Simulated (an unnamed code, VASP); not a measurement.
**Two plane-wave programs on Lu**

```xyz
2
Lattice="0.0000 3.5227 3.5227 3.5227 0.0000 3.5227 3.5227 3.5227 0.0000" Properties=species:S:1:pos:R:3 pbc="T T T"
Lu    0.0000    0.0000    0.0000
Lu    1.7613    1.7613    1.7613
```

Alike in both runs: task single point; functional PBE; k mesh 4 × 4 × 4; occupations gaussian, width 0.1 eV; no spin polarisation.

|  | VASP | unnamed code |
| --- | --- | --- |
| version | VASP 6.6.1 | unnamed code |
| potentials or method | VASP PAW PBE potentials, release 64 (Lu) | scalar-relativistic, plane waves, PAW |
| plane-wave cutoff (eV) | 520 | 420 |
| valence electrons in the cell | 50 | 50 |

|  | VASP | unnamed code | unnamed code less VASP |
| --- | --- | --- | --- |
| gap on the k mesh at the Fermi level (eV) | none | none | - |
| pressure (GPa) | 2.3 | 2.3 | -0.05 |

A gap of «none» marks a metal or a gap that the smearing closes.

The k mesh is coarse, so the values compare programs but aren't converged. Spin-orbit coupling is off throughout.

Cost of the runs:

- unnamed code: 3.8 s of wall time on 1 thread of an Intel Xeon at 2.5 GHz (Skylake/Cascade Lake), started by `dft run input.yaml --threads 1 --pin off --max-ram 2560MiB --backend cpu --events-out ev --progress --plain --runs-dir out`.

Each time is that of a single run on a host shared with other jobs, which can slow it. A run may also have computed things that aren't shown. The unnamed code was a development build. These times show the scale of the cost.
